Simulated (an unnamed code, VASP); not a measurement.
Two plane-wave programs on In

The input INCAR:

```
SYSTEM = In
  PREC = Accurate
  ENCUT = 600
  EDIFF = 1E-6
  ISMEAR = -1
  SIGMA = 0.1
  LREAL = .FALSE.
  LASPH = .TRUE.
  NELM = 100
  ALGO = Normal
  ISIF = 3
  LWAVE = .FALSE.
  LCHARG = .FALSE.
  GGA = B5
  ALDAX = 1.0
  AGGAX = 1.0
  AGGAC = 1.0
  ALDAC = 0.0
  IBRION = 2
  NSW = 80
  EDIFFG = -0.01
```

The input KPOINTS:

```
Automatic mesh
0
G
  5 5 5
  0 0 0
```

File POSCAR:

```
In
1.0
    5.9358781157      0.0000000000      0.0000000000
    0.0000000000      5.9358781157      0.0000000000
    0.0000000000      0.0000000000      5.9358781157
In
8
Direct
    0.0000000000      0.0000000000      0.0000000000
    0.5000000000      0.5000000000      0.5000000000
    0.2500000000      0.0000000000      0.5000000000
    0.7500000000      0.0000000000      0.5000000000
    0.5000000000      0.2500000000      0.0000000000
    0.5000000000      0.7500000000      0.0000000000
    0.0000000000      0.5000000000      0.2500000000
    0.0000000000      0.5000000000      0.7500000000
```

Input for the unnamed code:

```yaml
crystal:
  lattice:
    - [5.9358781157, 0.0, 0.0]
    - [0.0, 5.9358781157, 0.0]
    - [0.0, 0.0, 5.9358781157]
  atoms:
    - { symbol: In, position: [0.0, 0.0, 0.0] }
    - { symbol: In, position: [0.5, 0.5, 0.5] }
    - { symbol: In, position: [0.25, 0.0, 0.5] }
    - { symbol: In, position: [0.75, 0.0, 0.5] }
    - { symbol: In, position: [0.5, 0.25, 0.0] }
    - { symbol: In, position: [0.5, 0.75, 0.0] }
    - { symbol: In, position: [0.0, 0.5, 0.25] }
    - { symbol: In, position: [0.0, 0.5, 0.75] }
hamiltonian:
  xc: blyp
  pseudopotentials:
    kind: paw
    paw:
      In: "pseudopotentials/In.paw"
basis:
  ecutwfc: 420
  fft_grid_basis: typed
kpoints:
  mp_grid: { grid: [5, 5, 5], shift: [0, 0, 0] }
magnetization:
  spin_polarized: false
scf:
  occupations: { method: fermi_dirac, width: 0.1 }
relax:
  max_steps: 60
  f_tol: 0.01
  cell: {}
```

Alike in both runs: task relaxation of cell and atoms; functional BLYP; k mesh 5 × 5 × 5; occupations fermi-dirac, width 0.1 eV; no spin polarisation.

```csv
,VASP,unnamed code
version,VASP 6.6.1,unnamed code
potentials or method,"VASP PAW PBE potentials, release 64 (In_d), cutoff 600 eV","plane waves (420 eV) with PAW, scalar-relativistic"
valence electrons in the cell,104,104
```

```csv
,VASP,unnamed code,unnamed code less VASP
relaxed volume (Å³/atom),31.88,31.90,+0.025
relaxed length of the cell vector where the two differ most in proportion (Å),6.341,6.343,+0.0016
```

VASP's potentials were made for PBE, not for BLYP.

Noted on VASP's run: the volume moved by over 15 %.

Time and hardware:

|  | unnamed code | VASP |
| --- | --- | --- |
| wall time | 11 s | not given |
| run on | 4 threads | 1 core |
| processor | Arm Neoverse V2 | Intel Xeon 6975P-C (Granite Rapids) |
| launch command | `dft run input.yaml --threads 4 --pin off --max-ram 8192MiB --backend cpu --events-out ev --progress --plain --runs-dir out` | `mpirun -np 1 vasp_std > vasp.out` |

Each time is that of a single run on a shared host, so it is rough. The unnamed code's time covers its whole relaxation, of 5 steps. The unnamed code was a development build.
